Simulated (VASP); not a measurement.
The system is CO2.

```
O C
1.0
     2.63591   -2.38738    0.00000
     2.63591    2.38738    0.00000
     0.00000    0.00000    6.58717
O C
4 2
Direct
  0.30651 0.69349 0.60816
  0.69349 0.30651 0.39184
  0.19349 0.80651 0.10816
  0.80651 0.19349 0.89184
  0.50000 0.50000 0.50000
  0.00000 0.00000 0.00000
```

* Program: VASP 6.6.1
* Task: relaxation of cell and atoms
* Functional: PBEsol
* Potentials or basis: VASP PAW PBE potentials, release 64 (O, C)
* Cutoff: 600 eV
* k mesh: 8 × 8 × 4
* Occupations: fermi-dirac, width 0.05 eV
* Spin: no spin polarisation

At the start: pressure 2.6 GPa; volume 13.82 Å³/atom.

Where does the relaxation end?

Over 21 steps the energy falls by 4.9 meV/atom and the volume is 15.68 Å³/atom (+13.5 %); space group Cmce (No. 64, to 0.1 Å) before and after.

Step by step:
```csv
step,energy change (eV),largest force (eV/Å),pressure (GPa),volume (Å³)
1,0.0000,0.6385,2.57,82.91
2,0.3342,3.8773,-11.11,85.58
3,-0.0088,0.0953,0.37,83.26
4,-0.0089,0.0581,0.48,83.24
5,-0.0089,0.0456,0.52,83.23
6,-0.0107,0.0431,0.48,83.69
7,-0.0157,0.0344,0.38,85.06
8,-0.0227,0.0127,0.25,87.85
9,-0.0279,0.0632,0.16,93.59
10,0.0454,1.8697,-4.99,95.91
11,-0.0279,0.0165,-0.04,93.67
12,-0.0280,0.0097,-0.02,93.66
13,-0.0280,0.0089,-0.02,93.66
14,-0.0282,0.0100,-0.02,93.70
15,-0.0288,0.0229,-0.07,93.83
16,-0.0292,0.0866,-0.25,94.08
17,-0.0292,0.0813,-0.23,94.08
18,-0.0293,0.0661,-0.20,94.08
19,-0.0294,0.0361,-0.11,94.08
20,-0.0294,0.0250,0.04,94.09
21,-0.0294,0.0070,-0.01,94.09
```

Final structure:
```yaml
crystal:
  lattice:
    - [2.81579, -2.52175, 0.00000]
    - [2.81579, 2.52175, 0.00000]
    - [0.00000, 0.00000, 6.62539]
  atoms:
    - { symbol: O, position: [0.30966, 0.69034, 0.60182] }
    - { symbol: O, position: [0.69034, 0.30966, 0.39818] }
    - { symbol: O, position: [0.19034, 0.80966, 0.10182] }
    - { symbol: O, position: [0.80966, 0.19034, 0.89818] }
    - { symbol: C, position: [0.50000, 0.50000, 0.50000] }
    - { symbol: C, position: [0.00000, 0.00000, 0.00000] }
```

Caveat: this functional lacks dispersion, which holds the molecules together, so the pressure and a relaxed volume are unreliable; the PAW data sets were made with another functional, which shifts forces and pressure a little.

Run time: the PBEsol cell relaxation behind this (6 atoms in its input) took 10 min of wall time on one MPI rank of Intel Xeon Platinum 8488C (Sapphire Rapids). Launch command: `mpirun -np 1 vasp_std > vasp.out`. The host was shared with other jobs, which can slow a run.
